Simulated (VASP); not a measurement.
A run of VASP 6.6.1 is set up as follows.

Contents of POSCAR:

```
W
1.0
    2.6810240712      0.0000000000      0.0000000000
   -1.3405120356      2.3218349538      0.0000000000
    0.0000000000      0.0000000000      4.8196653400
W
2
Direct
    0.3333333333      0.6666666667      0.2500000000
    0.6666666667      0.3333333333      0.7500000000
```

Contents of INCAR.step1:

```
SYSTEM = W
PREC     = Accurate       ! precision mode
ENCUT    = 520            ! plane-wave cutoff, eV
ISMEAR   = -1             ! smearing method
SIGMA    = 0.1            ! smearing width, eV
LREAL    = .FALSE.        ! projectors in reciprocal space
LASPH    = .TRUE.         ! aspherical terms in the spheres
NELM     = 60             ! most SCF steps
NBANDS   = 21             ! bands
GGA      = PE             ! functional
ALGO     = Normal         ! electronic algorithm
EDIFF    = 1E-4           ! SCF threshold, eV
LWAVE    = .TRUE.         ! write WAVECAR
LCHARG   = .FALSE.        ! write CHGCAR
```

The input INCAR.step2:

```
SYSTEM = W
PREC     = Accurate       ! precision mode
ENCUT    = 520            ! plane-wave cutoff, eV
EDIFF    = 1E-6           ! SCF threshold, eV
ISMEAR   = -1             ! smearing method
SIGMA    = 0.1            ! smearing width, eV
LREAL    = .FALSE.        ! projectors in reciprocal space
LASPH    = .TRUE.         ! aspherical terms in the spheres
NELM     = 60             ! most SCF steps
ALGO     = Normal         ! electronic algorithm
ISIF     = 2              ! what is computed and relaxed
LWAVE    = .FALSE.        ! write WAVECAR
LCHARG   = .FALSE.        ! write CHGCAR
METAGGA  = R2SCAN         ! meta-GGA
LMIXTAU  = .TRUE.       
NBANDS   = 21             ! bands
ISTART   = 1
```

Contents of KPOINTS:

```
Automatic mesh
0
G
  15 15 7
  0 0 0
```

Potentials or basis: VASP PAW PBE potentials, release 64 (W_sv).

Launch:

```sh
$ cat potpaw_PBE.64/W_sv/POTCAR > POTCAR
$ cp INCAR.step1 INCAR
$ mpirun -np 1 vasp_std > vasp.out
$ cp INCAR.step2 INCAR
$ mpirun -np 1 vasp_std > vasp.out
```

(1) Predict the band gap on the k mesh.

(2) Estimate the pressure.

## Answers

(1) zero (bands 14 and 15 overlap by 1.91 eV).

(2) 30.8 GPa.

Caveat: the stress differs along the axes, from 26 to 33 GPa; the PAW data sets were made with another functional, which shifts forces and pressure a little; spin-orbit coupling is left out, which moves the levels of the heavy elements.

Run time: the r2SCAN single point behind this (2 atoms in its input) took 2.3 min on one MPI rank of Intel Xeon Platinum 8488C (Sapphire Rapids). The host was shared, so the time is rough.
